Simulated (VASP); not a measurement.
Here is a VASP 6.6.1 calculation.

Contents of INCAR:

```
SYSTEM = HgTe
  PREC = Accurate
  ENCUT = 520
  EDIFF = 1E-6
  ISMEAR = 0
  SIGMA = 0.05
  LREAL = .FALSE.
  LASPH = .TRUE.
  NELM = 150
  ALGO = Normal
  ISIF = 2
  LWAVE = .FALSE.
  LCHARG = .FALSE.
  ISPIN = 2
  MAGMOM = 0.5 0.5 0.5 0.5
  LORBIT = 11
  GGA = PE
  NBANDS = 30
```

KPOINTS

```
regular mesh
0
G
  1 1 13
  0 0 0
```

POSCAR

```
HgTe
1.0
   11.7000000000      0.0000000000      0.0000000000
    0.0000000000      9.3000000000      0.0000000000
    0.0000000000      0.0000000000      5.1853565831
Hg Te
2 2
Direct
    0.3836618715      0.5000000000      0.0000000000
    0.6163381285      0.5000000000      0.5000000000
    0.3836618715      0.5000000000      0.5000000000
    0.6163381285      0.5000000000      0.0000000000
```

Potentials or basis: VASP PAW PBE potentials, release 64 (Hg, Te).

Run with:

```sh
$ cat potpaw_PBE.64/Hg/POTCAR potpaw_PBE.64/Te/POTCAR > POTCAR
$ mpirun -np 1 vasp_std > vasp.out
```

(1) Predict the largest force.

(2) Predict the band gap on the k mesh.

Answers

(1) 1.372 eV/Å.

(2) zero (filled and empty bands overlap).

Caveat: spin-orbit coupling is left out, which moves the levels of the heavy elements.

The PBE single point behind this (4 atoms in its input) took 4.9 min on one MPI rank of Intel Xeon Platinum 8488C (Sapphire Rapids). The host was shared, so the time is rough.
